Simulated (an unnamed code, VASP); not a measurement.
## CaOsC2: VASP beside the unnamed code

```
Ca Os C
1.0
     3.42272    0.00000    0.00000
    -1.71136    2.96416    0.00000
     0.00000    0.00000   12.38298
Ca Os C
2 2 4
Direct
  0.33333 0.66667 0.39677
  0.66667 0.33333 0.89677
  0.00000 0.00000 0.15493
  0.00000 0.00000 0.65493
  0.00000 0.00000 0.00932
  0.33333 0.66667 0.19097
  0.00000 0.00000 0.50932
  0.66667 0.33333 0.69097
```

Alike in both runs: functional PBE; k mesh 6 × 6 × 2; occupations gaussian, width 0.1 eV; no spin polarisation.

The unnamed code relaxed the structure, and its values are those at the end. VASP's run is a single point on that final structure, the one shown.

```csv
,VASP,unnamed code
version,VASP 6.6.1,unnamed code
potentials or method,"VASP PAW PBE potentials, release 64 (Ca_sv, Os, C)","scalar-relativistic, plane waves, PAW"
plane-wave cutoff (eV),520,420
valence electrons in the cell,52,68
```

VASP gave:

- gap on the k mesh at the Fermi level (eV): none
- pressure (GPa): 1.0
- rms of the force components (eV/Å): 0.123

Which values does the unnamed code return?

gap on the k mesh at the Fermi level (eV): none; pressure (GPa): -0.2; rms of the force components (eV/Å): 0.009.

A gap of «none» marks a metal or a gap that the smearing closes. VASP's potentials hold 52 valence electrons a cell and the unnamed code's 68, so a difference there can come from the potentials and not from the codes.

Spin-orbit coupling is off throughout.

How long it took:

|  | VASP | unnamed code |
| --- | --- | --- |
| wall time | not given | 77 s |
| run on | 1 core | 1 thread |
| processor | virtual AMD Turin | Intel Xeon at 2.5 GHz (Skylake/Cascade Lake) |
| launch command | `mpirun -np 1 vasp_std > vasp.out` | `dft run input.yaml --threads 1 --pin off --max-ram 2560MiB --backend cpu --events-out ev --progress --plain --runs-dir out` |

Each run was timed once on a shared host, so it is rough. The unnamed code's time covers its whole relaxation, of 5 steps. The unnamed code was a development build.
